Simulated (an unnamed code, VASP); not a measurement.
**Two plane-wave programs on W**

Contents of INCAR:

```
SYSTEM = W
  PREC = Accurate
  ENCUT = 520
  EDIFF = 1E-6
  ISMEAR = 0
  SIGMA = 0.1
  LREAL = .FALSE.
  LASPH = .TRUE.
  NELM = 80
  ALGO = Normal
  ISIF = 2
  LWAVE = .FALSE.
  LCHARG = .TRUE.
  GGA = PS
  LELF = .TRUE.
  LVHAR = .TRUE.
  NBANDS = 43
```

KPOINTS

```
regular mesh
0
G
  12 12 1
  0 0 0
```

The input POSCAR:

```
W
1.0
    2.8270069242      0.0000000000      0.0000000000
   -1.4135034621      2.4482598130      0.0000000000
    0.0000000000      0.0000000000     14.2329659515
W
5
Direct
    0.6666666667      0.3333333333      0.1756485618
    0.3333333333      0.6666666667      0.3378242809
    0.0000000000      0.0000000000      0.5000000000
    0.6666666667      0.3333333333      0.6621757191
    0.3333333333      0.6666666667      0.8243514382
```

Input for the unnamed code:

```yaml
crystal:
  lattice:
    - [2.8270069242, 0.0, 0.0]
    - [-1.4135034621, 2.448259813, 0.0]
    - [0.0, 0.0, 14.2329659515]
  atoms:
    - { symbol: W, position: [0.6666666667, 0.3333333333, 0.1756485618] }
    - { symbol: W, position: [0.3333333333, 0.6666666667, 0.3378242809] }
    - { symbol: W, position: [0.0, 0.0, 0.5] }
    - { symbol: W, position: [0.6666666667, 0.3333333333, 0.6621757191] }
    - { symbol: W, position: [0.3333333333, 0.6666666667, 0.8243514382] }
basis:
  ecutwfc: 420
kpoints:
  mp_grid: { grid: [12, 12, 1] }
hamiltonian:
  xc: pbesol
scf:
  occupations: { method: gaussian, width: 0.1 }
output:
  forces: true
  stress: true
  eigenvalues: true
```

Alike in both runs: task single point; functional PBEsol; k mesh 12 × 12 × 1; occupations gaussian, width 0.1 eV; no spin polarisation.

```csv
,VASP,unnamed code
version,VASP 6.6.1,unnamed code
potentials or method,"VASP PAW PBE potentials, release 64 (W_sv)","scalar-relativistic, plane waves, PAW"
plane-wave cutoff (eV),520,420
valence electrons in the cell,70,70
```

```csv
,VASP,unnamed code,unnamed code less VASP
gap on the k mesh at the Fermi level (eV),none,none,-
rms of the force components (eV/Å),0.165,0.158,-0.0077
```

VASP's potentials were made for PBE, not for PBEsol. Atom by atom the forces differ by 0.010 eV/Å (rms over components). A gap of «none» marks a metal or a gap that the smearing closes. The functional is the same, so the differences come from potentials, cutoffs and numerics.

Spin-orbit coupling is off throughout.

Time and hardware:

|  | unnamed code | VASP |
| --- | --- | --- |
| wall time | 5.2 s | not given |
| run on | 1 thread | 1 core |
| processor | Intel Xeon Platinum 8259CL (Skylake/Cascade Lake) | AMD EPYC 9R45 (Zen 5) |
| launch command | `dft run input.yaml --threads 1 --pin off --max-ram 2560MiB --backend cpu --events-out ev --progress --plain --runs-dir out` | `mpirun -np 1 vasp_std > vasp.out` |

Each run was timed once on a host shared with other jobs, which can slow it. A time includes anything else that the run computed. The unnamed code was a development build. These times show the scale of the cost.
